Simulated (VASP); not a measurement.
# Li (P4_2/m) in VASP: a series of runs

Li is run at these levels: PBE; tasks: single point, relaxation of cell and atoms.

All numbers are computed with VASP 6.6.1; they aren't measurements. Logs are shortened: lines on timing, memory, paths and dates and some standing lists are left out, and cuts for length are marked.

### 1 The cell of the first run

The structure is tetragonal, space group P4_2/m (No. 84). Conventional cell: a = 4.375 Å, b = 4.375 Å, c = 4.462 Å, α = 90.00°, β = 90.00°, γ = 90.00°. Li (site symmetry m) has 1 Li at 1.66 Å within 2.2 Å.

### 2 Single point, PBE

Contents of INCAR:

```
PREC = Accurate ; ENCUT = 520
EDIFF = 1E-6 ; ISMEAR = 0
SIGMA = 0.1 ; LREAL = False
LASPH = True ; NELM = 100
ALGO = Normal ; ISIF = 2
LWAVE = False ; LCHARG = False
GGA = PE ; NBANDS = 14
```

Contents of KPOINTS:

```
Automatic mesh
0
Gamma
  4 4 4
```

Contents of POSCAR:

```
Li
1.0
    4.3752163700      0.0000000000      0.0000000000
    0.0000000000      4.3752163700      0.0000000000
    0.0000000000      0.0000000000      4.4615666800
Li
4
Direct
    0.9014523300      0.6626410300      0.0000000000
    0.3373589700      0.9014523300      0.5000000000
    0.0985476700      0.3373589700      0.0000000000
    0.6626410300      0.0985476700      0.5000000000
```

Potentials or basis: VASP PAW PBE potentials, release 64 (Li_sv).

Launch:

```console
$ cat potpaw_PBE.64/Li_sv/POTCAR > POTCAR
$ mpirun -np 1 vasp_std > vasp.out
```

OUTCAR:

```text
PREC = Accurate
   ENCUT = 520
   EDIFF = 1E-6
   ISMEAR = 0
   LREAL = False
   LASPH = True
   NELM = 100
   ISIF = 2
   GGA = PE

 ion  position               nearest neighbor table
   1  0.901  0.663  0.000-   3 1.66
   2  0.337  0.901  0.500-   4 1.66
   3  0.099  0.337  0.000-   1 1.66
   4  0.663  0.099  0.500-   2 1.66

  LATTYP: Found a simple tetragonal cell.
 ALAT       =     4.3752163700
 C/A-ratio  =     1.0197362376

  Lattice vectors:

 A1 = (   4.3752163700,   0.0000000000,   0.0000000000)
 A2 = (   0.0000000000,   4.3752163700,   0.0000000000)
 A3 = (   0.0000000000,   0.0000000000,   4.4615666800)

Analysis of symmetry for initial positions (statically):
=====================================================================
 Subroutine PRICEL returns:
 Original cell was already a primitive cell.

 Routine SETGRP: Setting up the symmetry group for a
 simple tetragonal supercell.

 Subroutine GETGRP returns: Found  8 space group operations
 (whereof  4 operations were pure point group operations)
 out of a pool of 16 trial point group operations.

The static configuration has the point symmetry C_2h.
 The point group associated with its full space group is C_4h.

Analysis of symmetry for dynamics (positions and initial velocities):
=====================================================================
 Subroutine PRICEL returns:
 Original cell was already a primitive cell.

 Routine SETGRP: Setting up the symmetry group for a
 simple tetragonal supercell.

 Subroutine GETGRP returns: Found  8 space group operations
 (whereof  4 operations were pure point group operations)
 out of a pool of 16 trial point group operations.

The dynamic configuration has the point symmetry C_2h.
 The point group associated with its full space group is C_4h.

 Subroutine INISYM returns: Found  8 space group operations
 (whereof  4 operations are pure point group operations),
 and found     1 'primitive' translations

----------------------------------------------------------------------------------------

                                     Primitive cell

  volume of cell :      85.4056

  direct lattice vectors                    reciprocal lattice vectors
     4.375216370  0.000000000  0.000000000     0.228560125  0.000000000  0.000000000
     0.000000000  4.375216370  0.000000000     0.000000000  0.228560125  0.000000000
     0.000000000  0.000000000  4.461566680     0.000000000  0.000000000  0.224136513

  length of vectors
     4.375216370  4.375216370  4.461566680     0.228560125  0.228560125  0.224136513

  position of ions in fractional coordinates (direct lattice)
     0.901452330  0.662641030  0.000000000
     0.337358970  0.901452330  0.500000000
     0.098547670  0.337358970  0.000000000
     0.662641030  0.098547670  0.500000000

  ion indices of the primitive-cell ions
   primitive index   ion index
                 1           1
                 2           2
                 3           3
                 4           4

----------------------------------------------------------------------------------------

 KPOINTS: Automatic mesh

Automatic generation of k-mesh.
 Grid dimensions read from file:
 generate k-points for:    4    4    4

 Generating k-lattice:

  Cartesian coordinates                     Fractional coordinates (reciprocal lattice)
     0.057140031  0.000000000  0.000000000     0.250000000  0.000000000  0.000000000
     0.000000000  0.057140031  0.000000000     0.000000000  0.250000000  0.000000000
     0.000000000  0.000000000  0.056034128     0.000000000  0.000000000  0.250000000

  Length of vectors
     0.057140031  0.057140031  0.056034128

  Shift w.r.t. Gamma in fractional coordinates (k-lattice)
     0.000000000  0.000000000  0.000000000

 Subroutine IBZKPT returns following result:
 ===========================================

 Found     18 irreducible k-points:

 Following reciprocal coordinates:
            Coordinates               Weight
  0.000000  0.000000  0.000000      1.000000
  0.250000  0.000000  0.000000      4.000000
  0.500000  0.000000  0.000000      2.000000
  0.250000  0.250000  0.000000      4.000000
  0.500000  0.250000  0.000000      4.000000
  0.500000  0.500000  0.000000      1.000000
[... 10 lines left out ...]
  0.500000  0.250000  0.500000      4.000000
  0.500000  0.500000  0.500000      1.000000
   k-points           NKPTS =     18   k-points in BZ     NKDIM =     18   number of bands    NBANDS=     14
   number of dos      NEDOS =    301   number of ions     NIONS =      4
   total plane-waves  NPLWV =  46656
   dimension x,y,z NGX =    36 NGY =   36 NGZ =   36
   dimension x,y,z NGXF=    72 NGYF=   72 NGZF=   72
   ions per type =               4
   NGX,Y,Z   is equivalent  to a cutoff of  13.68, 13.68, 13.41 a.u.
   NGXF,Y,Z  is equivalent  to a cutoff of  27.36, 27.36, 26.83 a.u.
 SYSTEM =  unknown system
   PREC   = accura    normal or accurate (medium, high low for compatibility)
   ISTART =      0    job   : 0-new  1-cont  2-samecut
   ICHARG =      2    charge: 1-file 2-atom 10-const
   ISPIN  =      1    spin polarized calculation?
   LNONCOLLINEAR =      F non collinear calculations
   LSORBIT =      F    spin-orbit coupling
   LASPH  =      T    aspherical Exc in radial PAW
   ENCUT  =  520.0 eV  38.22 Ry    6.18 a.u.   8.14  8.14  8.30*2*pi/ulx,y,z
   NELM   =    100;   NELMIN=  2; NELMDL= -5     # of ELM steps
   EDIFF  = 0.1E-05   stopping-criterion for ELM
   LREAL  =      F    real-space projection
   EDIFFG = 0.1E-04   stopping-criterion for IOM
   NSW    =      0    number of steps for IOM
   IBRION =     -1    ionic relax: 0-MD 1-quasi-New 2-CG
   NFREE  =      0    steps in history (QN), initial steepest desc. (CG)
   ISIF   =      2    stress and relaxation
   ISYM   =      2    0-nonsym 1-usesym 2-fastsym
   POTIM  = 0.5000    time-step for ionic-motion
   TEBEG  =    0.0;   TEEND  =   0.0 temperature during run
   PSTRESS=    0.0 pullay stress
   NELECT =      12.0000    total number of electrons
   NUPDOWN=      -1.0000    fix difference up-down
   EMIN   =  10.00;   EMAX   =-10.00  energy-range for DOS
   EFERMI =   0.00;   METHOD = LEGACY
   ISMEAR =     0;   SIGMA  =   0.10  broadening in eV -4-tet -1-fermi 0-gaus
   EFERMI_NEDOS =   21; number of points for ismear=-14 and -15
   IALGO  =     38    algorithm
   IMIX   =      4    mixing-type and parameters
     AMIX     =   0.40;   BMIX     =  1.00
     AMIX_MAG =   1.60;   BMIX_MAG =  1.00
  volume/ion in A,a.u.               =      21.35       144.09
  Fermi-wavevector in a.u.,A,eV,Ry     =   0.851085  1.608318  9.855328  0.724346
  Thomas-Fermi vector in A             =   1.967163
   LORBIT       =      0    0 simple, 1 ext, 2 COOP (PROOUT), +10 PAW based schemes
   GGA     = PE    functional components
   LHFCALC =     F    Hartree Fock is set to
   AEXX    =    0.0000 exact exchange contribution
   IVDW    =     0    specifies the selected vdW correction
   LEPSILON=     F    determine dielectric tensor
   LRPA    =     F    only Hartree local field effects (RPA)
 non-spin polarized calculation
 Gauss-broadening in eV      SIGMA  =   0.10
  energy-cutoff  :      520.00
  volume of cell :       85.41
 maximum number of plane-waves:      2317
 NGX is ok and might be reduce to    36

 number of electron      12.0000002 magnetization

 Free energy of the ion-electron system (eV)
  ---------------------------------------------------
  ext. energy  EPLUGINS =         0.00000000
  ---------------------------------------------------
  free energy    TOTEN  =        -4.39657712 eV

  energy without entropy =       -4.38193133  energy(sigma->0) =       -4.38925422

 E-fermi :   0.5813     XC(G=0):  -6.8972

 val. band max:        0.5683218485   @ k =   0.5000   0.5000   0.2500
 cond. band min:       0.6036767388   @ k =   0.5000   0.0000   0.5000
 fundamental gap:      0.0353548903
 Fermi energy:         0.5812874738

 k-point     1 :       0.0000    0.0000    0.0000
  band No.  band energies     occupation
      1     -47.9207      2.00000
      2     -47.9099      2.00000
      3     -47.3257      2.00000
      4     -47.3257      2.00000
      5      -2.9226      2.00000
      6       1.4579      0.00000
      7       2.8158      0.00000
      8       2.8496      0.00000
      9       3.1937      0.00000
     10       3.1937      0.00000
     11       5.2321      0.00000
     12       7.4357      0.00000
     13       7.8503      0.00000
     14       9.2210      0.00000

 k-point     2 :       0.2500    0.0000    0.0000
  band No.  band energies     occupation
      1     -47.9185      2.00000
      2     -47.9108      2.00000
      3     -47.3269      2.00000
      4     -47.3257      2.00000
      5      -2.5516      2.00000
      6       0.4378      1.95758
      7       1.9196      0.00000
      8       3.0168      0.00000
      9       3.4136      0.00000
     10       4.9161      0.00000
     11       5.5561      0.00000
     12       6.0940      0.00000
     13       7.5264      0.00000
     14       8.2920      0.00000

 k-point     3 :       0.5000    0.0000    0.0000
  band No.  band energies     occupation
      1     -47.9151      2.00000
      2     -47.9129      2.00000
      3     -47.3282      2.00000
      4     -47.3257      2.00000
      5      -1.4615      2.00000
      6      -1.4048      2.00000
      7       3.0508      0.00000
      8       3.1800      0.00000
      9       3.6135      0.00000
     10       3.7835      0.00000
     11       5.0503      0.00000
     12       6.1087      0.00000
     13       7.4053      0.00000
     14       7.8939      0.00000
[... 222 lines left out ...]
 k-point    17 :       0.5000    0.2500    0.5000
  band No.  band energies     occupation
      1     -47.9139      2.00000
      2     -47.9128      2.00000
      3     -47.3282      2.00000
      4     -47.3270      2.00000
      5      -0.2883      2.00000
      6      -0.1812      2.00000
      7       0.7607      0.01117
      8       0.9504      0.00000
      9       3.5572      0.00000
     10       3.5675      0.00000
     11       4.0124      0.00000
     12       4.0287      0.00000
     13       9.3555      0.00000
     14       9.4217      0.00000

 k-point    18 :       0.5000    0.5000    0.5000
  band No.  band energies     occupation
      1     -47.9127      2.00000
      2     -47.9127      2.00000
      3     -47.3282      2.00000
      4     -47.3282      2.00000
      5       0.6460      0.35999
      6       0.6460      0.35999
      7       0.7284      0.03752
      8       0.7284      0.03752
      9       2.3847      0.00000
     10       2.3847      0.00000
     11       3.1690      0.00000
     12       3.1690      0.00000
     13      10.1039      0.00000
     14      10.1039      0.00000

------------------------ aborting loop because EDIFF is reached ----------------------------------------

  FORCE on cell =-STRESS in cart. coord.  units (eV):
  Direction    XX          YY          ZZ          XY          YZ          ZX
  --------------------------------------------------------------------------------------
  -------------------------------------------------------------------------------------
  Total        2.2356561      2.2356561     -2.7956048     -0.0000002      0.0000000      0.0000000
  in kB       41.9400668     41.9400668    -52.4444938     -0.0000035      0.0000000      0.0000000
  external PRESSURE =      10.4785466 kB  Pullay stress =       0.0000000 kB

 VOLUME and BASIS-vectors are now :
 -----------------------------------------------------------------------------
  energy-cutoff  :      520.00
  volume of cell :       85.41
      direct lattice vectors                 reciprocal lattice vectors
     4.375216370  0.000000000  0.000000000     0.228560125  0.000000000  0.000000000
     0.000000000  4.375216370  0.000000000     0.000000000  0.228560125  0.000000000
     0.000000000  0.000000000  4.461566680     0.000000000  0.000000000  0.224136513

 POSITION                                       TOTAL-FORCE (eV/Angst)
 -----------------------------------------------------------------------------------
      3.94405      2.89920      0.00000        -1.807103      2.456482      0.000000
      1.47602      3.94405      2.23078        -2.456482     -1.807103      0.000000
      0.43117      1.47602      0.00000         1.807103     -2.456482      0.000000
      2.89920      0.43117      2.23078         2.456482      1.807103      0.000000
 -----------------------------------------------------------------------------------
    total drift:                               -0.000000      0.000000     -0.000000

  FREE ENERGIE OF THE ION-ELECTRON SYSTEM (eV)
  ---------------------------------------------------
  free  energy   TOTEN  =        -4.3965771160 eV

  energy  without entropy=       -4.3819313283  energy(sigma->0) =       -4.38925422
```

It took 13 s on 1 thread of Intel Xeon 6975P-C (Granite Rapids), shared host; peak memory 0.18 GiB.

Results:

| Item | Value |
| --- | --- |
| Free energy | -4.3966 eV |
| Largest force | 3.050 eV/Å |
| Band gap on the k mesh | zero (bands 6 and 7 overlap by 1.02 eV) |

Forces in eV/Å, atoms in the order of the input:
```
Li  -1.807  2.456  0.000
Li  -2.456 -1.807  0.000
Li   1.807 -2.456  0.000
Li   2.456  1.807  0.000
```

Caveat: the cutoff is under 1.25 times the usual one of these potentials, so pressure, stress and relaxed cells hold a basis-set (Pulay) error; atoms lie so close that the PAW spheres overlap strongly, which falsifies energies and pressures; forces of over 1 eV/Å act on the atoms, so gaps and moduli don't describe the material at rest.

### 3 Relaxation of cell and atoms, PBE

Contents of INCAR:

```
SYSTEM = Li
PREC = Accurate
ENCUT = 600
EDIFF = 1E-6
ISMEAR = 0
SIGMA = 0.1
LREAL = .False.
LASPH = .True.
NELM = 80
ALGO = Normal
ISIF = 3
LWAVE = .False.
LCHARG = .False.
GGA = PE
IBRION = 2
NSW = 90
EDIFFG = -0.04
```

Contents of KPOINTS:

```
Automatic mesh
0
Gamma
  4 4 4
  0 0 0
```

POSCAR is that of step 2.

Potentials or basis: VASP PAW PBE potentials, release 64 (Li_sv).

Launch:

```console
$ cat potpaw_PBE.64/Li_sv/POTCAR > POTCAR
$ mpirun -np 1 vasp_std > vasp.out
```

It took 2.1 min on 1 thread of Intel Xeon 6975P-C (Granite Rapids), shared host; peak memory 0.18 GiB.

The run converged. Its results:

* Free energy: -7.5835 eV
* Relaxed volume: 20.10 Å³/atom
* Relaxed cell: a = 4.694 Å, b = 4.694 Å, c = 3.650 Å, α = 90.00°, β = 90.00°, γ = 90.00°
* Space group after relaxing (to 0.1 Å): P4_2/mnm (No. 136)
* Energy gained by relaxing: 796.8 meV/atom
* Ionic steps: 14
* Pressure after relaxing: 0.0 GPa
* Largest force after relaxing: 0.038 eV/Å
* Band gap on the k mesh: zero (bands 6 and 7 overlap by 2.19 eV)

Forces on the atoms (eV/Å):
```
Li  -0.037  0.005  0.000
Li  -0.005 -0.037  0.000
Li   0.037 -0.005  0.000
Li   0.005  0.037  0.000
```

Stress tensor (GPa, compression positive):
```
-0.08  0.00  0.00
 0.00 -0.08  0.00
 0.00  0.00  0.26
```

Step by step:
| step | energy change (eV) | largest force (eV/Å) | pressure (GPa) | volume (Å³) |
| --- | --- | --- | --- | --- |
| 1 | 0.0000 | 3.0485 | 1.03 | 85.41 |
| 2 | -1.5448 | 1.6285 | 0.43 | 87.00 |
| 3 | -2.5256 | 0.6731 | 0.20 | 88.90 |
| 4 | -2.6770 | 0.6131 | 0.11 | 89.62 |
| 5 | -2.7181 | 0.6472 | 0.14 | 90.12 |
| 6 | -2.7219 | 0.6681 | 0.15 | 90.30 |
| 7 | -2.8444 | 0.5401 | -0.35 | 90.85 |
| 8 | -3.0631 | 0.2155 | -1.43 | 92.46 |
| 9 | -2.9722 | 0.2857 | -1.66 | 95.52 |
| 10 | -3.1009 | 0.0311 | -1.79 | 93.61 |
| 11 | -3.1695 | 0.0996 | -0.44 | 83.41 |
| 12 | -3.1698 | 0.1077 | -0.34 | 82.84 |
| 13 | -3.1805 | 0.0644 | -0.22 | 81.92 |
| 14 | -3.1871 | 0.0377 | 0.03 | 80.41 |

Final structure:
```yaml
crystal:
  lattice:
    - [4.69376, 0.00000, 0.00000]
    - [0.00000, 4.69376, 0.00000]
    - [0.00000, 0.00000, 3.64972]
  atoms:
    - { symbol: Li, position: [0.76866, 0.73399, 0.00000] }
    - { symbol: Li, position: [0.26601, 0.76866, 0.50000] }
    - { symbol: Li, position: [0.23134, 0.26601, 0.00000] }
    - { symbol: Li, position: [0.73399, 0.23134, 0.50000] }
```

Levels at points of the mesh, in eV from the Fermi level:
```tsv
k point	band 3	band 4	band 5	band 6	band 7	band 8	band 9	band 10
(0.00, 0.00, 0.00)	-46.43	-46.42	-3.51	0.63	0.65	3.63	3.63	4.30
(0.50, 0.00, 0.00)	-46.43	-46.43	-2.24	-2.23	2.24	2.28	4.30	4.30
(0.50, 0.50, 0.00)	-46.43	-46.43	-0.95	-0.93	-0.93	-0.92	7.55	7.55
(0.00, 0.00, 0.50)	-46.43	-46.43	-1.37	-1.37	3.39	3.39	3.68	3.68
(0.50, 0.00, 0.50)	-46.43	-46.43	-0.26	-0.25	-0.05	-0.04	4.87	4.91
(0.50, 0.50, 0.50)	-46.43	-46.43	0.18	0.18	0.20	0.20	3.16	3.16
```

Caveat: the cutoff is under 1.25 times the usual one of these potentials, so pressure, stress and relaxed cells hold a basis-set (Pulay) error; a cell axis changed by over 15 % at a fixed basis, so the end point is rough.

The gap in the log of VASP goes by the Fermi energy; the results here count the filled bands.